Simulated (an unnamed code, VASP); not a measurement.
## LiH: VASP beside the unnamed code

```
CELL_PARAMETERS angstrom
0.00000 1.99040 1.99040
1.99040 0.00000 1.99040
1.99040 1.99040 0.00000
ATOMIC_POSITIONS crystal
Li 0.00000 0.00000 0.00000
H 0.50000 0.50000 0.50000
```

Alike in both runs: task relaxation of cell and atoms; functional PBEsol; k mesh 10 × 10 × 10; no spin polarisation.

|  | VASP | unnamed code |
| --- | --- | --- |
| version | VASP 6.6.1 | unnamed code |
| potentials or method | VASP PAW PBE potentials, release 64 (Li_sv, H) | scalar-relativistic, plane waves, PAW |
| plane-wave cutoff (eV) | 750 | 420 |
| occupations | gaussian, width 0.01 eV | fixed |
| valence electrons in the cell | 4 | 4 |

```csv
,VASP,unnamed code,unnamed code less VASP
"gap on the k mesh at the Fermi level, each at its own relaxed structure (eV)",2.73,2.73,-0.001
relaxed volume (Å³/atom),7.86,7.88,+0.020
relaxed length of the cell vector where the two differ most in proportion (Å),2.812,2.814,+0.0024
```

VASP's potentials were made for PBE, not for PBEsol.

How long it took:

- unnamed code: 0.91 s of wall time on 1 thread of an AMD EPYC 9R45 (Zen 5), started by `dft run input.yaml --threads 1 --pin off --max-ram 2560MiB --backend cpu --events-out ev --progress --plain --runs-dir out`.

Each run was timed once on a host shared with other jobs, which can slow it. The unnamed code's time covers its whole relaxation, of 3 steps. The unnamed code was a development build. These times show the scale of the cost.
